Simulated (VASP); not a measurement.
# CdTe (P1) in VASP: further runs

The runs below take CdTe through single point, with PBEsol, RPBE.

All numbers are computed with VASP 6.6.1; they aren't measurements. Logs are shortened: lines on timing, memory, paths and dates and some standing lists are left out, and cuts for length are marked.

### 1 The cell of the first run

The typed cell holds 8 atoms: a = 6.489 Å, b = 6.489 Å, c = 6.489 Å, α = 90.00°, β = 90.00°, γ = 90.00°.

### 2 Single point, PBEsol (atoms moved at random)

The input, INCAR:

```
SYSTEM = CdTe
PREC = Accurate
ENCUT = 500
EDIFF = 1E-6
ISMEAR = 0
SIGMA = 0.05
LREAL = .FALSE.
LASPH = .TRUE.
NELM = 120
ALGO = Normal
ISIF = 2
LWAVE = .FALSE.
LCHARG = .FALSE.
GGA = PS
NBANDS = 46
GGA_COMPAT = .FALSE.
```

The input, KPOINTS:

```
regular mesh
0
G
  4 4 4
  0 0 0
```

The input, POSCAR:

```
CdTe
1.0
    6.4893430541      0.0000000000      0.0000000000
    0.0000000000     -6.4893430541      0.0000000000
    0.0000000000      0.0000000000     -6.4893430541
Cd Te
4 4
Direct
   -0.0082813042      0.0071826124     -0.0026996570
    0.5034141347      0.4998311933      0.0016577108
    0.5017602784      0.0058508550      0.5007983010
   -0.0024542671      0.4934022800      0.4991130547
    0.7504516902      0.7481599473      0.7461132080
    0.2533266011      0.2507664724      0.7488842692
    0.2462070514      0.7495295348      0.2539362214
    0.7555758154      0.2452771048      0.2521968919
```

Potentials or basis: VASP PAW PBE potentials, release 64 (Cd, Te).

Started as:

```bash
$ cat potpaw_PBE.64/Cd/POTCAR potpaw_PBE.64/Te/POTCAR > POTCAR
$ mpirun -np 1 vasp_std > vasp.out
```

OUTCAR:

```text
SYSTEM = CdTe
   PREC = Accurate
   ENCUT = 500
   EDIFF = 1E-6
   ISMEAR = 0
   LREAL = .FALSE.
   LASPH = .TRUE.
   NELM = 120
   ISIF = 2
   GGA = PS

 ion  position               nearest neighbor table
   1  0.992  0.007  0.997-   8 2.73   5 2.82   6 2.82   7 2.88
   2  0.503  0.500  0.002-   5 2.81   6 2.82   8 2.84   7 2.84
   3  0.502  0.006  0.501-   6 2.78   8 2.78   5 2.82   7 2.84
   4  0.998  0.493  0.499-   8 2.76   6 2.80   5 2.81   7 2.81
   5  0.750  0.748  0.746-   4 2.81   2 2.81   1 2.82   3 2.82
   6  0.253  0.251  0.749-   3 2.78   4 2.80   2 2.82   1 2.82
   7  0.246  0.750  0.254-   4 2.81   3 2.84   2 2.84   1 2.88
   8  0.756  0.245  0.252-   1 2.73   4 2.76   3 2.78   2 2.84

  LATTYP: Found a simple cubic cell.
 ALAT       =     6.4893430541

  Lattice vectors:

 A1 = (   6.4893430541,   0.0000000000,   0.0000000000)
 A2 = (   0.0000000000,  -6.4893430541,   0.0000000000)
 A3 = (   0.0000000000,   0.0000000000,  -6.4893430541)

Analysis of symmetry for initial positions (statically):
=====================================================================
 Subroutine PRICEL returns:
 Original cell was already a primitive cell.

 Routine SETGRP: Setting up the symmetry group for a
 simple cubic supercell.

 Subroutine GETGRP returns: Found  1 space group operations
 (whereof  1 operations were pure point group operations)
 out of a pool of 48 trial point group operations.

The static configuration has the point symmetry C_1 .

Analysis of symmetry for dynamics (positions and initial velocities):
=====================================================================
 Subroutine PRICEL returns:
 Original cell was already a primitive cell.

 Routine SETGRP: Setting up the symmetry group for a
 simple cubic supercell.

 Subroutine GETGRP returns: Found  1 space group operations
 (whereof  1 operations were pure point group operations)
 out of a pool of 48 trial point group operations.

The dynamic configuration has the point symmetry C_1 .

 Subroutine INISYM returns: Found  1 space group operations
 (whereof  1 operations are pure point group operations),
 and found     1 'primitive' translations

----------------------------------------------------------------------------------------

                                     Primitive cell

  volume of cell :     273.2764

  direct lattice vectors                    reciprocal lattice vectors
     6.489343054  0.000000000  0.000000000     0.154098803  0.000000000  0.000000000
     0.000000000 -6.489343054  0.000000000     0.000000000 -0.154098803  0.000000000
     0.000000000  0.000000000 -6.489343054     0.000000000  0.000000000 -0.154098803

  length of vectors
     6.489343054  6.489343054  6.489343054     0.154098803  0.154098803  0.154098803

  position of ions in fractional coordinates (direct lattice)
     0.991718696  0.007182612  0.997300343
     0.503414135  0.499831193  0.001657711
     0.501760278  0.005850855  0.500798301
     0.997545733  0.493402280  0.499113055
     0.750451690  0.748159947  0.746113208
     0.253326601  0.250766472  0.748884269
     0.246207051  0.749529535  0.253936221
     0.755575815  0.245277105  0.252196892

  ion indices of the primitive-cell ions
   primitive index   ion index
                 1           1
                 2           2
                 3           3
                 4           4
                 5           5
                 6           6
                 7           7
                 8           8

----------------------------------------------------------------------------------------

 KPOINTS: regular mesh

Automatic generation of k-mesh.
 Grid dimensions read from file:
 generate k-points for:    4    4    4

 Generating k-lattice:

  Cartesian coordinates                     Fractional coordinates (reciprocal lattice)
     0.038524701  0.000000000  0.000000000     0.250000000  0.000000000  0.000000000
     0.000000000 -0.038524701  0.000000000     0.000000000  0.250000000  0.000000000
     0.000000000  0.000000000 -0.038524701     0.000000000  0.000000000  0.250000000

  Length of vectors
     0.038524701  0.038524701  0.038524701

  Shift w.r.t. Gamma in fractional coordinates (k-lattice)
     0.000000000  0.000000000  0.000000000

 Subroutine IBZKPT returns following result:
 ===========================================

 Found     36 irreducible k-points:

 Following reciprocal coordinates:
            Coordinates               Weight
  0.000000  0.000000  0.000000      1.000000
  0.250000  0.000000  0.000000      2.000000
  0.000000  0.250000  0.000000      2.000000
  0.000000  0.000000  0.250000      2.000000
  0.500000  0.000000  0.000000      1.000000
  0.000000  0.500000  0.000000      1.000000
[... 16 lines left out ...]
  0.250000  0.250000  0.250000      2.000000
 -0.250000  0.250000  0.250000      2.000000
 [... further k-points ...]
   k-points           NKPTS =     36   k-points in BZ     NKDIM =     36   number of bands    NBANDS=     46
   number of dos      NEDOS =    301   number of ions     NIONS =      8
   total plane-waves  NPLWV = 110592
   dimension x,y,z NGX =    48 NGY =   48 NGZ =   48
   dimension x,y,z NGXF=    96 NGYF=   96 NGZF=   96
   ions per type =               4   4
   NGX,Y,Z   is equivalent  to a cutoff of  12.30, 12.30, 12.30 a.u.
   NGXF,Y,Z  is equivalent  to a cutoff of  24.59, 24.59, 24.59 a.u.
 SYSTEM =  CdTe
   PREC   = accura    normal or accurate (medium, high low for compatibility)
   ISTART =      0    job   : 0-new  1-cont  2-samecut
   ICHARG =      2    charge: 1-file 2-atom 10-const
   ISPIN  =      1    spin polarized calculation?
   LNONCOLLINEAR =      F non collinear calculations
   LSORBIT =      F    spin-orbit coupling
   LASPH  =      T    aspherical Exc in radial PAW
   ENCUT  =  500.0 eV  36.75 Ry    6.06 a.u.  11.83 11.83 11.83*2*pi/ulx,y,z
   NELM   =    120;   NELMIN=  2; NELMDL= -5     # of ELM steps
   EDIFF  = 0.1E-05   stopping-criterion for ELM
   LREAL  =      F    real-space projection
   EDIFFG = 0.1E-04   stopping-criterion for IOM
   NSW    =      0    number of steps for IOM
   IBRION =     -1    ionic relax: 0-MD 1-quasi-New 2-CG
   NFREE  =      0    steps in history (QN), initial steepest desc. (CG)
   ISIF   =      2    stress and relaxation
   ISYM   =      2    0-nonsym 1-usesym 2-fastsym
   POTIM  = 0.5000    time-step for ionic-motion
   TEBEG  =    0.0;   TEEND  =   0.0 temperature during run
   PSTRESS=    0.0 pullay stress
   NELECT =      72.0000    total number of electrons
   NUPDOWN=      -1.0000    fix difference up-down
   EMIN   =  10.00;   EMAX   =-10.00  energy-range for DOS
   EFERMI =   0.00;   METHOD = LEGACY
   ISMEAR =     0;   SIGMA  =   0.05  broadening in eV -4-tet -1-fermi 0-gaus
   EFERMI_NEDOS =   21; number of points for ismear=-14 and -15
   IALGO  =     38    algorithm
   IMIX   =      4    mixing-type and parameters
     AMIX     =   0.40;   BMIX     =  1.00
     AMIX_MAG =   1.60;   BMIX_MAG =  1.00
  volume/ion in A,a.u.               =      34.16       230.52
  Fermi-wavevector in a.u.,A,eV,Ry     =   1.049506  1.983279 14.986312  1.101463
  Thomas-Fermi vector in A             =   2.184471
   LORBIT       =      0    0 simple, 1 ext, 2 COOP (PROOUT), +10 PAW based schemes
   GGA     = PS    functional components
   LHFCALC =     F    Hartree Fock is set to
   AEXX    =    0.0000 exact exchange contribution
   IVDW    =     0    specifies the selected vdW correction
   LEPSILON=     F    determine dielectric tensor
   LRPA    =     F    only Hartree local field effects (RPA)
 non-spin polarized calculation
 Gauss-broadening in eV      SIGMA  =   0.05
  energy-cutoff  :      500.00
  volume of cell :      273.28
 maximum number of plane-waves:      6968
   NGX = 23   NGY = 23   NGZ = 23

 number of electron      71.9999992 magnetization

 Free energy of the ion-electron system (eV)
  ---------------------------------------------------
  ext. energy  EPLUGINS =         0.00000000
  ---------------------------------------------------
  free energy    TOTEN  =       -21.91110864 eV

  energy without entropy =      -21.91110864  energy(sigma->0) =      -21.91110864

 E-fermi :   2.4432     XC(G=0):  -8.7647

 val. band max:        2.2019379437   @ k =   0.0000   0.0000   0.0000
 cond. band min:       2.8238121350   @ k =   0.0000   0.0000   0.0000
 fundamental gap:      0.6218741912
 Fermi energy:         2.4432174784

 k-point     1 :       0.0000    0.0000    0.0000
  band No.  band energies     occupation
      1      -9.0470      2.00000
      2      -8.5930      2.00000
      3      -8.4918      2.00000
      4      -8.3612      2.00000
      5      -6.0920      2.00000
      6      -6.0791      2.00000
[... 38 lines left out ...]
     45       6.7319      0.00000
     46       6.7442      0.00000

 k-point     2 :       0.2500    0.0000    0.0000
  band No.  band energies     occupation
      1      -8.9759      2.00000
      2      -8.6206      2.00000
      3      -8.5167      2.00000
      4      -8.3764      2.00000
      5      -6.0708      2.00000
      6      -6.0495      2.00000
[... 38 lines left out ...]
     45       7.2882      0.00000
     46       7.3049      0.00000

 k-point     3 :       0.0000    0.2500    0.0000
  band No.  band energies     occupation
      1      -8.9772      2.00000
      2      -8.6069      2.00000
      3      -8.5335      2.00000
      4      -8.3721      2.00000
      5      -6.0691      2.00000
      6      -6.0514      2.00000
[... 38 lines left out ...]
     45       7.2852      0.00000
     46       7.3090      0.00000

 k-point     4 :       0.0000    0.0000    0.2500
  band No.  band energies     occupation
      1      -8.9735      2.00000
      2      -8.6383      2.00000
      3      -8.4926      2.00000
      4      -8.3854      2.00000
      5      -6.0650      2.00000
      6      -6.0579      2.00000
[... 920 lines left out ...]
     45       7.6583      0.00000
     46       7.6984      0.00000

 k-point    23 :       0.2500    0.2500    0.2500
  band No.  band energies     occupation
      1      -8.8708      2.00000
      2      -8.6416      2.00000
      3      -8.5527      2.00000
      4      -8.4133      2.00000
      5      -6.0544      2.00000
      6      -6.0349      2.00000
[... 38 lines left out ...]
     45       7.3161      0.00000
     46       7.4408      0.00000

 k-point    24 :      -0.2500    0.2500    0.2500
  band No.  band energies     occupation
      1      -8.8688      2.00000
      2      -8.6422      2.00000
      3      -8.5536      2.00000
      4      -8.4137      2.00000
      5      -6.0424      2.00000
      6      -6.0325      2.00000
[... 38 lines left out ...]
     45       7.3131      0.00000
     46       7.4327      0.00000

 [... further k-points ...]
[... 5 lines left out ...]
  --------------------------------------------------------------------------------------
  -------------------------------------------------------------------------------------
  Total        0.3083819      0.3085292      0.3679950     -0.0324497      0.4671502      0.4729667
  in kB        1.8079952      1.8088588      2.1574973     -0.1902475      2.7388290      2.7729301
  external PRESSURE =       1.9247838 kB  Pullay stress =       0.0000000 kB

 VOLUME and BASIS-vectors are now :
 -----------------------------------------------------------------------------
  energy-cutoff  :      500.00
  volume of cell :      273.28
      direct lattice vectors                 reciprocal lattice vectors
     6.489343054  0.000000000  0.000000000     0.154098803  0.000000000  0.000000000
     0.000000000 -6.489343054  0.000000000     0.000000000 -0.154098803  0.000000000
     0.000000000  0.000000000 -6.489343054     0.000000000  0.000000000 -0.154098803

 POSITION                                       TOTAL-FORCE (eV/Angst)
 -----------------------------------------------------------------------------------
      6.43560     -0.04661     -6.47182         0.356587      0.352564      0.116537
      3.26683     -3.24358     -0.01076        -0.079653     -0.092714     -0.104217
      3.25609     -0.03797     -3.24985        -0.109083      0.277641      0.051020
      6.47342     -3.20186     -3.23892         0.170685     -0.176365     -0.076377
      4.86994     -4.85507     -4.84178        -0.015972     -0.028651     -0.090433
      1.64392     -1.62731     -4.85977        -0.080909     -0.014762     -0.161675
      1.59772     -4.86395     -1.64788         0.086287     -0.097811      0.188164
      4.90319     -1.59169     -1.63659        -0.327941     -0.219902      0.076981
 -----------------------------------------------------------------------------------
    total drift:                                0.000934      0.000388      0.000221

  FREE ENERGIE OF THE ION-ELECTRON SYSTEM (eV)
  ---------------------------------------------------
  free  energy   TOTEN  =       -21.9111086440 eV

  energy  without entropy=      -21.9111086440  energy(sigma->0) =      -21.91110864
```

Wall time 2.6 min (1 thread of Intel Xeon 6975P-C (Granite Rapids), shared host); peak memory 0.51 GiB.

Results:

```yaml
Free_energy: -21.9111 eV
Pressure: 0.2 GPa
Largest_force: 0.515 eV/Å
Band_gap_on_the_k_mesh: 0.62 eV
```

Forces on the atoms (eV/Å):
```
Cd   0.357  0.353  0.117
Cd  -0.080 -0.093 -0.104
Cd  -0.109  0.278  0.051
Cd   0.171 -0.176 -0.076
Te  -0.016 -0.029 -0.090
Te  -0.081 -0.015 -0.162
Te   0.086 -0.098  0.188
Te  -0.328 -0.220  0.077
```

Levels at points of the mesh, in eV from the valence-band top:
| k point | band 33 | band 34 | band 35 | band 36 | band 37 | band 38 | band 39 | band 40 |
| --- | --- | --- | --- | --- | --- | --- | --- | --- |
| (0.00, 0.00, 0.00) | -1.84 | -0.04 | -0.03 | 0.00 | 0.62 | 2.33 | 2.46 | 2.50 |
| (0.50, 0.00, 0.00) | -1.20 | -1.16 | -1.05 | -1.04 | 2.80 | 2.89 | 3.15 | 3.26 |
| (0.00, 0.50, 0.00) | -1.20 | -1.18 | -1.05 | -1.03 | 2.79 | 2.90 | 3.14 | 3.27 |
| (0.00, 0.00, 0.50) | -1.15 | -1.15 | -1.08 | -1.07 | 2.85 | 2.85 | 3.18 | 3.21 |
| (0.50, 0.50, 0.00) | -0.89 | -0.84 | -0.81 | -0.79 | 3.01 | 3.02 | 3.06 | 3.08 |
| (0.00, 0.50, 0.50) | -0.93 | -0.86 | -0.80 | -0.75 | 2.97 | 2.99 | 3.10 | 3.12 |
| (0.50, 0.00, 0.50) | -0.94 | -0.88 | -0.78 | -0.73 | 2.96 | 2.97 | 3.12 | 3.13 |
| (0.50, 0.50, 0.50) | -0.76 | -0.75 | -0.74 | -0.69 | 1.65 | 1.68 | 1.73 | 1.75 |

Caveat: the cell differs from its parent crystal (atoms moved at random); the PAW data sets were made with another functional, which shifts forces and pressure a little; spin-orbit coupling is left out, which moves the levels of the heavy elements.

### 3 Single point, RPBE

The input, INCAR:

```
SYSTEM = CdTe
PREC     = Accurate       ! precision mode
ENCUT    = 500            ! plane-wave cutoff, eV
EDIFF    = 1E-6           ! SCF threshold, eV
ISMEAR   = 0              ! smearing method
SIGMA    = 0.05           ! smearing width, eV
LREAL    = .FALSE.        ! projectors in reciprocal space
LASPH    = .TRUE.         ! aspherical terms in the spheres
NELM     = 120            ! most SCF steps
ALGO     = Normal         ! electronic algorithm
ISIF     = 2              ! what is computed and relaxed
LWAVE    = .FALSE.        ! write WAVECAR
LCHARG   = .FALSE.        ! write CHGCAR
GGA      = RP             ! functional
NBANDS   = 46             ! bands
GGA_COMPAT= .FALSE.
```

KPOINTS is that of step 2.

The input, POSCAR:

```
CdTe
1.0
    6.4893430541      0.0000000000      0.0000000000
    0.0000000000     -6.4893430541      0.0000000000
    0.0000000000      0.0000000000     -6.4893430541
Cd Te
4 4
Direct
   -0.0084782948     -0.0061460638      0.0017986417
    0.4949956345      0.5052331111      0.0026544724
    0.5108318390      0.0004667282      0.4952743508
    0.0026436849      0.4965850662      0.5004709062
    0.7588923321      0.7480557846      0.7581713577
    0.2404506979      0.2590766420      0.7498999824
    0.2486756278      0.7499054493      0.2526777189
    0.7519884787      0.2468232822      0.2390525699
```

Potentials or basis: VASP PAW PBE potentials, release 64 (Cd, Te).

Started as:

```bash
$ cat potpaw_PBE.64/Cd/POTCAR potpaw_PBE.64/Te/POTCAR > POTCAR
$ mpirun -np 1 vasp_std > vasp.out
```

Run time: 3.7 min. Hardware: 1 thread of Intel Xeon 6975P-C (Granite Rapids), shared host; peak memory 0.51 GiB.

It converged, with:

| Property | Result |
| --- | --- |
| Free energy | -16.2877 eV |
| Pressure | 4.4 GPa |
| Largest force | 0.874 eV/Å |
| Band gap on the k mesh | 0.89 eV |

Forces on the atoms (eV/Å):
```
Cd   0.612 -0.199  0.030
Cd  -0.001  0.115  0.135
Cd  -0.221 -0.053 -0.344
Cd  -0.314 -0.108  0.267
Te  -0.516  0.180  0.535
Te   0.542  0.666 -0.165
Te   0.035 -0.202 -0.091
Te  -0.137 -0.399 -0.367
```

Stress tensor (GPa, compression positive):
```
 4.30  0.08 -0.20
 0.08  4.39  0.11
-0.20  0.11  4.37
```

Levels at points of the mesh, in eV from the valence-band top:
```tsv
k point	band 33	band 34	band 35	band 36	band 37	band 38	band 39	band 40
(0.00, 0.00, 0.00)	-1.79	-0.03	-0.01	0.00	0.89	2.56	2.66	2.78
(0.50, 0.00, 0.00)	-1.17	-1.15	-1.00	-0.98	2.93	3.01	3.43	3.52
(0.00, 0.50, 0.00)	-1.11	-1.11	-1.05	-1.02	2.95	2.99	3.44	3.49
(0.00, 0.00, 0.50)	-1.14	-1.12	-1.02	-0.99	2.96	2.98	3.44	3.49
(0.50, 0.50, 0.00)	-0.90	-0.86	-0.73	-0.72	3.07	3.12	3.25	3.31
(0.00, 0.50, 0.50)	-0.90	-0.82	-0.77	-0.72	3.09	3.13	3.23	3.30
(0.50, 0.00, 0.50)	-0.90	-0.83	-0.78	-0.71	3.03	3.16	3.21	3.35
(0.50, 0.50, 0.50)	-0.77	-0.74	-0.70	-0.65	1.80	1.91	1.95	1.99
```

Caveat: the PAW data sets were made with another functional, which shifts forces and pressure a little; spin-orbit coupling is left out, which moves the levels of the heavy elements. A hybrid or GW would open this gap; RPBE tends to underestimate it.
